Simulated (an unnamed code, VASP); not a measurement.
**Fe: VASP beside the unnamed code**

Contents of INCAR:

```
  PREC = Accurate
  ENCUT = 520
  EDIFF = 1E-6
  ISMEAR = -1
  SIGMA = 0.1
  LREAL = False
  LASPH = True
  NELM = 150
  ALGO = Normal
  ISIF = 2
  LWAVE = False
  LCHARG = True
  ISPIN = 2
  MAGMOM = 2.5 2.5 2.5
  LORBIT = 11
  LMAXMIX = 4
  GGA = PE
  LELF = True
  LVHAR = True
  NBANDS = 23
```

File KPOINTS:

```
regular mesh
0
Gamma
  11 11 15
```

POSCAR

```
Fe
1.0
    0.0000000000      2.8313533350     -2.8313533350
   -2.8313533350      0.0000000000      2.8313533350
    1.4156766675      1.4156766675      1.4156766675
Fe
3
Direct
    0.0000000000      0.0000000000      0.0000000000
    0.3333333330      0.6666666670      0.3333333330
    0.6666666670      0.3333333330      0.6666666670
```

Input for the unnamed code:

```yaml
crystal:
  lattice:
    - [0.0, 2.831353335, -2.831353335]
    - [-2.831353335, 0.0, 2.831353335]
    - [1.4156766675, 1.4156766675, 1.4156766675]
  atoms:
    - { symbol: Fe, position: [0.0, 0.0, 0.0], spin: 2.5 }
    - { symbol: Fe, position: [0.333333333, 0.666666667, 0.333333333], spin: 2.5 }
    - { symbol: Fe, position: [0.666666667, 0.333333333, 0.666666667], spin: 2.5 }
magnetization:
  spin_polarized: true
kpoints:
  mp_grid: { grid: [11, 11, 15] }
scf:
  occupations: { method: fermi_dirac, width: 0.1 }
hamiltonian:
  xc: pbe
  pseudopotentials: { kind: all_electron, lapw: { basis_error: 0.001 } }
output:
  forces: true
  stress: true
  eigenvalues: true
```

Alike in both runs: task single point; functional PBE; k mesh 11 × 11 × 15; occupations fermi-dirac, width 0.1 eV; collinear spin.

|  | VASP | unnamed code |
| --- | --- | --- |
| version | VASP 6.6.1 | unnamed code |
| potentials or method | VASP PAW PBE potentials, release 64 (Fe), cutoff 520 eV | all-electron LAPW, scalar-relativistic |

|  | VASP | unnamed code | unnamed code less VASP |
| --- | --- | --- | --- |
| pressure (GPa) | 0.0 | 0.0 | -0.04 |
| net moment per atom (μB) | 2.18 | 2.16 | -0.024 |
| size of the moment on the site where the two differ most (μB) | 2.18 | 2.21 | +0.034 |

Site moments also hang on the region over which each program counts them. The unnamed code ran all-electron here, and VASP with PAW potentials.

Cost of the runs:

|  | VASP | unnamed code |
| --- | --- | --- |
| wall time | not given | 40 s |
| run on | 1 core | 4 threads |
| processor | Intel Xeon 8259CL | Intel Xeon Platinum 8488C (Sapphire Rapids) |
| launch command | `mpirun -np 1 vasp_std > vasp.out` | `dft run input.yaml --threads 4 --pin off --max-ram 12288MiB --backend cpu --events-out ev --progress --plain --runs-dir out` |

Each time is that of a single run on a shared host, so it is rough. A run may also have computed things that aren't shown. The unnamed code was a development build.
